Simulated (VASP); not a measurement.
# Cl2O (antifluorite type) (Fm-3m) in VASP: notebook

Cl2O (antifluorite type) is run at these levels: PBE; tasks: single point.

All numbers are computed with VASP 6.6.1; they aren't measurements. Logs are shortened: lines on timing, memory, paths and dates and some standing lists are left out, and cuts for length are marked.

### 1 The cell of the first run

It takes space group Fm-3m (No. 225, cubic). The conventional cell has a = 6.020 Å, b = 6.020 Å, c = 6.020 Å, α = 90.00°, β = 90.00°, γ = 90.00°. Within 3.4 Å of Cl (site symmetry -43m) lie 4 O at 2.61 Å and 6 Cl at 3.01 Å. O (site symmetry m-3m) has 8 Cl at 2.61 Å within 3.4 Å.

### 2 Single point, PBE

File INCAR:

```
ALGO = Normal
EDIFF = 1E-6
ENCUT = 520
GGA = PE
ISIF = 2
ISMEAR = -1
LASPH = T
LCHARG = F
LREAL = F
LWAVE = F
NBANDS = 17
NELM = 80
PREC = Accurate
SIGMA = 0.06122561905347299
```

File KPOINTS:

```
k-points
0
Gamma
  11 11 11
```

File POSCAR:

```
Cl2O
1.0
    0.0000000000      3.0101902494      3.0101902494
    3.0101902494      0.0000000000      3.0101902494
    3.0101902494      3.0101902494      0.0000000000
Cl O
2 1
Direct
    0.2500000000      0.2500000000      0.2500000000
    0.7500000000      0.7500000000      0.7500000000
    0.0000000000      0.0000000000      0.0000000000
```

Potentials or basis: VASP PAW PBE potentials, release 64 (Cl, O).

Command:

```console
> cat potpaw_PBE.64/Cl/POTCAR potpaw_PBE.64/O/POTCAR > POTCAR
> mpirun -np 1 vasp_std > vasp.out
```

OUTCAR:

```text
EDIFF = 1E-6
   ENCUT = 520
   GGA = PE
   ISIF = 2
   ISMEAR = -1
   LASPH = T
   LREAL = F
   NELM = 80
   PREC = Accurate

 ion  position               nearest neighbor table
   1  0.250  0.250  0.250-
   2  0.750  0.750  0.750-
   3  0.000  0.000  0.000-

  LATTYP: Found a face centered cubic cell.
 ALAT       =     6.0203804988

  Lattice vectors:

 A1 = (   0.0000000000,   3.0101902494,   3.0101902494)
 A2 = (   3.0101902494,   0.0000000000,   3.0101902494)
 A3 = (   3.0101902494,   3.0101902494,   0.0000000000)

Analysis of symmetry for initial positions (statically):
=====================================================================
 Subroutine PRICEL returns:
 Original cell was already a primitive cell.

 Routine SETGRP: Setting up the symmetry group for a
 face centered cubic supercell.

 Subroutine GETGRP returns: Found 48 space group operations
 (whereof 48 operations were pure point group operations)
 out of a pool of 48 trial point group operations.

The static configuration has the point symmetry O_h .

Analysis of symmetry for dynamics (positions and initial velocities):
=====================================================================
 Subroutine PRICEL returns:
 Original cell was already a primitive cell.

 Routine SETGRP: Setting up the symmetry group for a
 face centered cubic supercell.

 Subroutine GETGRP returns: Found 48 space group operations
 (whereof 48 operations were pure point group operations)
 out of a pool of 48 trial point group operations.

The dynamic configuration has the point symmetry O_h .

 Subroutine INISYM returns: Found 48 space group operations
 (whereof 48 operations are pure point group operations),
 and found     1 'primitive' translations

----------------------------------------------------------------------------------------

                                     Primitive cell

  volume of cell :      54.5521

  direct lattice vectors                    reciprocal lattice vectors
     0.000000000  3.010190249  3.010190249    -0.166102458  0.166102458  0.166102458
     3.010190249  0.000000000  3.010190249     0.166102458 -0.166102458  0.166102458
     3.010190249  3.010190249  0.000000000     0.166102458  0.166102458 -0.166102458

  length of vectors
     4.257051876  4.257051876  4.257051876     0.287697897  0.287697897  0.287697897

  position of ions in fractional coordinates (direct lattice)
     0.250000000  0.250000000  0.250000000
     0.750000000  0.750000000  0.750000000
     0.000000000  0.000000000  0.000000000

  ion indices of the primitive-cell ions
   primitive index   ion index
                 1           1
                 2           2
                 3           3

----------------------------------------------------------------------------------------

 KPOINTS: k-points

Automatic generation of k-mesh.
 Grid dimensions read from file:
 generate k-points for:   11   11   11

 Generating k-lattice:

  Cartesian coordinates                     Fractional coordinates (reciprocal lattice)
    -0.015100223  0.015100223  0.015100223     0.090909091  0.000000000  0.000000000
     0.015100223 -0.015100223  0.015100223     0.000000000  0.090909091  0.000000000
     0.015100223  0.015100223 -0.015100223     0.000000000  0.000000000  0.090909091

  Length of vectors
     0.026154354  0.026154354  0.026154354

  Shift w.r.t. Gamma in fractional coordinates (k-lattice)
     0.000000000  0.000000000  0.000000000

 Subroutine IBZKPT returns following result:
 ===========================================

 Found     56 irreducible k-points:

 Following reciprocal coordinates:
            Coordinates               Weight
  0.000000  0.000000  0.000000      1.000000
  0.090909  0.000000  0.000000      8.000000
  0.181818  0.000000  0.000000      8.000000
  0.272727  0.000000  0.000000      8.000000
  0.363636  0.000000  0.000000      8.000000
  0.454545  0.000000  0.000000      8.000000
[... 16 lines left out ...]
 -0.272727  0.181818  0.000000     24.000000
 -0.181818  0.181818  0.000000     12.000000
 [... further k-points ...]
   k-points           NKPTS =     56   k-points in BZ     NKDIM =     56   number of bands    NBANDS=     17
   number of dos      NEDOS =    301   number of ions     NIONS =      3
   total plane-waves  NPLWV =  32768
   dimension x,y,z NGX =    32 NGY =   32 NGZ =   32
   dimension x,y,z NGXF=    64 NGYF=   64 NGZF=   64
   ions per type =               2   1
   NGX,Y,Z   is equivalent  to a cutoff of  12.50, 12.50, 12.50 a.u.
   NGXF,Y,Z  is equivalent  to a cutoff of  24.99, 24.99, 24.99 a.u.
 SYSTEM =  unknown system
   PREC   = accura    normal or accurate (medium, high low for compatibility)
   ISTART =      0    job   : 0-new  1-cont  2-samecut
   ICHARG =      2    charge: 1-file 2-atom 10-const
   ISPIN  =      1    spin polarized calculation?
   LNONCOLLINEAR =      F non collinear calculations
   LSORBIT =      F    spin-orbit coupling
   LASPH  =      T    aspherical Exc in radial PAW
   ENCUT  =  520.0 eV  38.22 Ry    6.18 a.u.   7.92  7.92  7.92*2*pi/ulx,y,z
   NELM   =     80;   NELMIN=  2; NELMDL= -5     # of ELM steps
   EDIFF  = 0.1E-05   stopping-criterion for ELM
   LREAL  =      F    real-space projection
   EDIFFG = 0.1E-04   stopping-criterion for IOM
   NSW    =      0    number of steps for IOM
   IBRION =     -1    ionic relax: 0-MD 1-quasi-New 2-CG
   NFREE  =      0    steps in history (QN), initial steepest desc. (CG)
   ISIF   =      2    stress and relaxation
   ISYM   =      2    0-nonsym 1-usesym 2-fastsym
   POTIM  = 0.5000    time-step for ionic-motion
   TEBEG  =    0.0;   TEEND  =   0.0 temperature during run
   PSTRESS=    0.0 pullay stress
   NELECT =      20.0000    total number of electrons
   NUPDOWN=      -1.0000    fix difference up-down
   EMIN   =  10.00;   EMAX   =-10.00  energy-range for DOS
   EFERMI =   0.00;   METHOD = LEGACY
   ISMEAR =    -1;   SIGMA  =   0.06  broadening in eV -4-tet -1-fermi 0-gaus
   EFERMI_NEDOS =   21; number of points for ismear=-14 and -15
   IALGO  =     38    algorithm
   IMIX   =      4    mixing-type and parameters
     AMIX     =   0.40;   BMIX     =  1.00
     AMIX_MAG =   1.60;   BMIX_MAG =  1.00
  volume/ion in A,a.u.               =      18.18       122.71
  Fermi-wavevector in a.u.,A,eV,Ry     =   1.171694  2.214181 18.678988  1.372867
  Thomas-Fermi vector in A             =   2.308134
   LORBIT       =      0    0 simple, 1 ext, 2 COOP (PROOUT), +10 PAW based schemes
   GGA     = PE    functional components
   LHFCALC =     F    Hartree Fock is set to
   AEXX    =    0.0000 exact exchange contribution
   IVDW    =     0    specifies the selected vdW correction
   LEPSILON=     F    determine dielectric tensor
   LRPA    =     F    only Hartree local field effects (RPA)
 non-spin polarized calculation
  energy-cutoff  :      520.00
  volume of cell :       54.55
 maximum number of plane-waves:      1480
   NGX = 15   NGY = 15   NGZ = 15

 number of electron      20.0000000 magnetization

 Free energy of the ion-electron system (eV)
  ---------------------------------------------------
  ext. energy  EPLUGINS =         0.00000000
  ---------------------------------------------------
  free energy    TOTEN  =        -3.98350592 eV

  energy without entropy =       -3.88831548  energy(sigma->0) =       -3.93591070

 E-fermi :   1.3956     XC(G=0):  -9.4222

 val. band max:        1.3890508179   @ k =  -0.4545   0.2727   0.0000
 cond. band min:       1.3990491209   @ k =  -0.3636   0.3636   0.0000
 fundamental gap:      0.0099983030
 Fermi energy:         1.3956298955

 k-point     1 :       0.0000    0.0000    0.0000
  band No.  band energies     occupation
      1     -15.9590      2.00000
      2     -12.7137      2.00000
      3     -11.7555      2.00000
      4      -1.5095      2.00000
      5      -1.5095      2.00000
      6      -1.5095      2.00000
[... 9 lines left out ...]
     16      12.5227      0.00000
     17      12.5227      0.00000

 k-point     2 :       0.0909    0.0000    0.0000
  band No.  band energies     occupation
      1     -15.9201      2.00000
      2     -12.7354      2.00000
      3     -11.8030      2.00000
      4      -1.7994      2.00000
      5      -1.6118      2.00000
      6      -1.6118      2.00000
[... 9 lines left out ...]
     16      12.5199      0.00000
     17      12.6205      0.00000

 k-point     3 :       0.1818    0.0000    0.0000
  band No.  band energies     occupation
      1     -15.8103      2.00000
      2     -12.7912      2.00000
      3     -11.9408      2.00000
      4      -2.0455      2.00000
      5      -1.7805      2.00000
      6      -1.7805      2.00000
[... 9 lines left out ...]
     16      12.7500      0.00000
     17      12.9377      0.00000

 k-point     4 :       0.2727    0.0000    0.0000
  band No.  band energies     occupation
      1     -15.6516      2.00000
      2     -12.8594      2.00000
      3     -12.1459      2.00000
      4      -2.0909      2.00000
      5      -1.9224      2.00000
      6      -1.9224      2.00000
[... 9 lines left out ...]
     16      13.5308      0.00000
     17      13.5529      0.00000
[... 343 lines left out ...]
      1     -15.3255      2.00000
      2     -12.9091      2.00000
      3     -12.6046      2.00000
      4      -2.7014      2.00000
      5      -2.3041      2.00000
      6      -1.7285      2.00000
[... 9 lines left out ...]
     16      14.8690      0.00000
     17      15.1851      0.00000

 k-point    23 :      -0.2727    0.1818    0.0000
  band No.  band energies     occupation
      1     -15.4471      2.00000
      2     -12.9087      2.00000
      3     -12.4183      2.00000
      4      -2.6709      2.00000
      5      -2.0280      2.00000
      6      -1.8719      2.00000
[... 9 lines left out ...]
     16      14.5881      0.00000
     17      14.8095      0.00000

 k-point    24 :      -0.1818    0.1818    0.0000
  band No.  band energies     occupation
      1     -15.5990      2.00000
      2     -12.8774      2.00000
      3     -12.2067      2.00000
      4      -2.5287      2.00000
      5      -1.9948      2.00000
      6      -1.7193      2.00000
[... 9 lines left out ...]
     16      13.8626      0.00000
     17      13.9689      0.00000

 [... further k-points ...]
[... 5 lines left out ...]
  --------------------------------------------------------------------------------------
  -------------------------------------------------------------------------------------
  Total       -0.0380786     -0.0380786     -0.0380786     -0.0000000     -0.0000000      0.0000000
  in kB       -1.1183555     -1.1183555     -1.1183555     -0.0000000     -0.0000000      0.0000000
  external PRESSURE =      -1.1183555 kB  Pullay stress =       0.0000000 kB

 VOLUME and BASIS-vectors are now :
 -----------------------------------------------------------------------------
  energy-cutoff  :      520.00
  volume of cell :       54.55
      direct lattice vectors                 reciprocal lattice vectors
     0.000000000  3.010190249  3.010190249    -0.166102458  0.166102458  0.166102458
     3.010190249  0.000000000  3.010190249     0.166102458 -0.166102458  0.166102458
     3.010190249  3.010190249  0.000000000     0.166102458  0.166102458 -0.166102458

 POSITION                                       TOTAL-FORCE (eV/Angst)
 -----------------------------------------------------------------------------------
      1.50510      1.50510      1.50510         0.000000      0.000000      0.000000
      4.51529      4.51529      4.51529        -0.000000     -0.000000     -0.000000
      0.00000      0.00000      0.00000         0.000000     -0.000000      0.000000
 -----------------------------------------------------------------------------------
    total drift:                                0.000000     -0.000000      0.000000

  FREE ENERGIE OF THE ION-ELECTRON SYSTEM (eV)
  ---------------------------------------------------
  free  energy   TOTEN  =        -3.9835059181 eV

  energy  without entropy=       -3.8883154751  energy(sigma->0) =       -3.93591070
```

Wall time 44 s (1 thread of Intel Xeon Platinum 8488C (Sapphire Rapids), shared host); peak memory 0.18 GiB.

What came out:

```
Free energy            : -3.9835 eV
Pressure               : -0.1 GPa
Band gap on the k mesh : zero (bands 10 and 11 overlap by 0.30 eV)
```

Levels at points of the mesh, in eV from the Fermi level:
| k point | band 8 | band 9 | band 10 | band 11 | band 12 | band 13 |
| --- | --- | --- | --- | --- | --- | --- |
| (0.00, 0.00, 0.00) | -2.48 | -2.48 | 0.25 | 0.25 | 0.25 | 8.91 |

### 3 Single point, PBE

This run uses another cell than the first one, of 18.55 Å³/atom.

File INCAR:

```
PREC = Accurate ; ENCUT = 520
EDIFF = 1E-6 ; ISMEAR = -1
SIGMA = 0.06122561905347299 ; LREAL = F
LASPH = T ; NELM = 100
ALGO = Normal ; ISIF = 2
LWAVE = F ; LCHARG = F
GGA = PE ; NBANDS = 17
```

File KPOINTS:

```
Automatic mesh
0
Gamma
  11 11 11
```

File POSCAR:

```
Cl2O
1.0
    0.0000000000      3.0301258652      3.0301258652
    3.0301258652      0.0000000000      3.0301258652
    3.0301258652      3.0301258652      0.0000000000
Cl O
2 1
Direct
    0.2500000000      0.2500000000      0.2500000000
    0.7500000000      0.7500000000      0.7500000000
    0.0000000000      0.0000000000      0.0000000000
```

Potentials or basis: VASP PAW PBE potentials, release 64 (Cl, O).

Command:

```console
> cat potpaw_PBE.64/Cl/POTCAR potpaw_PBE.64/O/POTCAR > POTCAR
> mpirun -np 1 vasp_std > vasp.out
```

It took 47 s on 1 thread of Intel Xeon Platinum 8488C (Sapphire Rapids), shared host; peak memory 0.19 GiB.

Results (log left out):

- Free energy: -3.9807 eV
- Pressure: -0.9 GPa
- Band gap on the k mesh: zero (bands 10 and 11 overlap by 0.29 eV)

Levels at points of the mesh, in eV from the Fermi level:
| k point | band 7 | band 8 | band 9 | band 10 | band 11 | band 12 | band 13 | band 14 |
| --- | --- | --- | --- | --- | --- | --- | --- | --- |
| (0.00, 0.00, 0.00) | -2.41 | -2.41 | -2.41 | 0.25 | 0.25 | 0.25 | 8.86 | 9.98 |

### 4 Single point, PBE

This run uses another cell than the first one, of 18.91 Å³/atom.

File INCAR:

```
PREC = Accurate
ENCUT = 520
EDIFF = 1E-6
ISMEAR = -1
SIGMA = 0.06122561905347299
LREAL = False
LASPH = True
NELM = 80
ALGO = Normal
ISIF = 2
LWAVE = False
LCHARG = True
GGA = PE
LELF = True
LVHAR = True
NBANDS = 17
```

File KPOINTS:

```
regular mesh
0
Gamma
  11 11 11
```

File POSCAR:

```
Cl2O
1.0
    0.0000000000      3.0498025585      3.0498025585
    3.0498025585      0.0000000000      3.0498025585
    3.0498025585      3.0498025585      0.0000000000
Cl O
2 1
Direct
    0.2500000000      0.2500000000      0.2500000000
    0.7500000000      0.7500000000      0.7500000000
    0.0000000000      0.0000000000      0.0000000000
```

Potentials or basis: VASP PAW PBE potentials, release 64 (Cl, O).

Command:

```console
> cat potpaw_PBE.64/Cl/POTCAR potpaw_PBE.64/O/POTCAR > POTCAR
> mpirun -np 1 vasp_std > vasp.out
```

OUTCAR:

```text
PREC = Accurate
   ENCUT = 520
   EDIFF = 1E-6
   ISMEAR = -1
   LREAL = False
   LASPH = True
   NELM = 80
   ISIF = 2
   GGA = PE

 ion  position               nearest neighbor table
   1  0.250  0.250  0.250-
   2  0.750  0.750  0.750-
   3  0.000  0.000  0.000-

  LATTYP: Found a face centered cubic cell.
 ALAT       =     6.0996051170

  Lattice vectors:

[... 667 lines left out ...]

------------------------ aborting loop because EDIFF is reached ----------------------------------------

  FORCE on cell =-STRESS in cart. coord.  units (eV):
  Direction    XX          YY          ZZ          XY          YZ          ZX
  --------------------------------------------------------------------------------------
  -------------------------------------------------------------------------------------
  Total       -0.5717809     -0.5717809     -0.5717809      0.0000000      0.0000000     -0.0000000
  in kB      -16.1471186    -16.1471186    -16.1471186      0.0000000      0.0000000     -0.0000000
  external PRESSURE =     -16.1471186 kB  Pullay stress =       0.0000000 kB

 VOLUME and BASIS-vectors are now :
 -----------------------------------------------------------------------------
  energy-cutoff  :      520.00
  volume of cell :       56.73
      direct lattice vectors                 reciprocal lattice vectors
     0.000000000  3.049802559  3.049802559    -0.163945039  0.163945039  0.163945039
     3.049802559  0.000000000  3.049802559     0.163945039 -0.163945039  0.163945039
     3.049802559  3.049802559  0.000000000     0.163945039  0.163945039 -0.163945039

 POSITION                                       TOTAL-FORCE (eV/Angst)
 -----------------------------------------------------------------------------------
      1.52490      1.52490      1.52490        -0.000000      0.000000     -0.000000
      4.57470      4.57470      4.57470         0.000000     -0.000000      0.000000
      0.00000      0.00000      0.00000        -0.000000      0.000000      0.000000
 -----------------------------------------------------------------------------------
    total drift:                                0.000000     -0.000000      0.000000

  FREE ENERGIE OF THE ION-ELECTRON SYSTEM (eV)
  ---------------------------------------------------
  free  energy   TOTEN  =        -3.9728908364 eV

  energy  without entropy=       -3.8738789644  energy(sigma->0) =       -3.92338490
```

OSZICAR:

```text
N       E                     dE             d eps       ncg     rms          rms(c)
DAV:   1     0.970591432571E+02    0.97059E+02   -0.93127E+03  1904   0.104E+03
DAV:   2    -0.110049495572E+00   -0.97169E+02   -0.94984E+02  2455   0.197E+02
DAV:   3    -0.465303989741E+01   -0.45430E+01   -0.44656E+01  2294   0.448E+01
DAV:   4    -0.469378560132E+01   -0.40746E-01   -0.40710E-01  2699   0.467E+00
[... 11 lines left out ...]
DAV:  16    -0.397308534669E+01   -0.15283E-03   -0.11092E-03  2115   0.168E-01    0.169E-01
DAV:  17    -0.397289804208E+01    0.18730E-03   -0.36868E-04  2479   0.829E-02    0.439E-02
DAV:  18    -0.397289265207E+01    0.53900E-05   -0.37662E-05  2163   0.327E-02    0.151E-02
DAV:  19    -0.397289120721E+01    0.14449E-05   -0.32016E-06  2081   0.126E-02    0.397E-03
DAV:  20    -0.397289083644E+01    0.37077E-06   -0.11276E-06  1178   0.754E-03
   1 F= -.39728908E+01 E0= -.39233849E+01  d E =-.990119E-01
```

stdout:

```text
POSCAR found type information on POSCAR ClO
 POSCAR found :  2 types and       3 ions
 scaLAPACK will be used
 LDA part: xc-table for (Slater+PW92), standard interpolation
 POSCAR, INCAR and KPOINTS ok, starting setup
 FFT: planning ... GRIDC
 FFT: planning ... GRID_SOFT
 FFT: planning ... GRID
 WAVECAR not read
 entering main loop
```

It took 52 s on 1 thread of Intel Xeon Platinum 8488C (Sapphire Rapids), shared host; peak memory 0.19 GiB.

Results:

```yaml
Free_energy: -3.9729 eV
Pressure: -1.6 GPa
Band_gap_on_the_k_mesh: zero (bands 10 and 11 overlap by 0.28 eV)
```

Levels at points of the mesh, in eV from the Fermi level:
| k point | band 6 | band 7 | band 8 | band 9 | band 10 | band 11 | band 12 | band 13 | band 14 | band 15 |
| --- | --- | --- | --- | --- | --- | --- | --- | --- | --- | --- |
| (0.00, 0.00, 0.00) | -2.73 | -2.33 | -2.33 | -2.33 | 0.24 | 0.24 | 0.24 | 8.81 | 10.04 | 10.04 |

[end of part 1 of 2]
